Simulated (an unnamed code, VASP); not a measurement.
# WO in VASP and in the unnamed code

```xyz
4
Lattice="0.0000 2.4129 2.4129 4.8258 2.4129 2.4129 4.8258 4.8258 0.0000" Properties=species:S:1:pos:R:3 pbc="T T T"
W     9.6515    7.2386    2.4129
W     7.2386    4.8258    2.4129
O     1.2064    1.2064    1.2064
O     3.6193    3.6193    1.2064
```

Alike in both runs: task single point; functional PBE; k mesh 10 × 10 × 5; occupations gaussian, width 0.02 eV; collinear spin; Hubbard terms W d U = 6.2 eV.

|  | VASP | unnamed code |
| --- | --- | --- |
| version | VASP 6.6.1 | unnamed code |
| potentials or method | VASP PAW PBE potentials, release 64 (W_sv, O) | scalar-relativistic, plane waves, PAW |
| plane-wave cutoff (eV) | 520 | 420 |
| valence electrons in the cell | 40 | 40 |

The unnamed code gave:

| Item | Value |
| --- | --- |
| gap on the k mesh at the Fermi level (eV) | 0.07 |
| least direct gap on the mesh (eV) | 0.92 |
| pressure (GPa) | 5.8 |
| net moment per atom (μB) | 0.00 |
| size of the moment on the site where the two differ most (μB) | 1.32 |

Question: Which values does VASP return?

Answer: gap on the k mesh at the Fermi level (eV): 0.31; least direct gap on the mesh (eV): 0.76; pressure (GPa): 6.8; net moment per atom (μB): 0.00; size of the moment on the site where the two differ most (μB): 1.88.

Site moments also hang on the region over which each program counts them. The programs project onto different local orbitals, so the same U acts differently, and such runs can settle in different states.

Spin-orbit coupling is off throughout.

Time and hardware:

- unnamed code: 235 s of wall time on 1 thread of an Intel Xeon at 2.5 GHz (Skylake/Cascade Lake), started by `dft run input.yaml --threads 1 --pin off --max-ram 2560MiB --backend cpu --events-out ev --progress --plain --runs-dir out`.

Each time is that of a single run on a host shared with other jobs, which can slow it. A run may also have computed things that aren't shown. The unnamed code was a development build. These times show the scale of the cost.
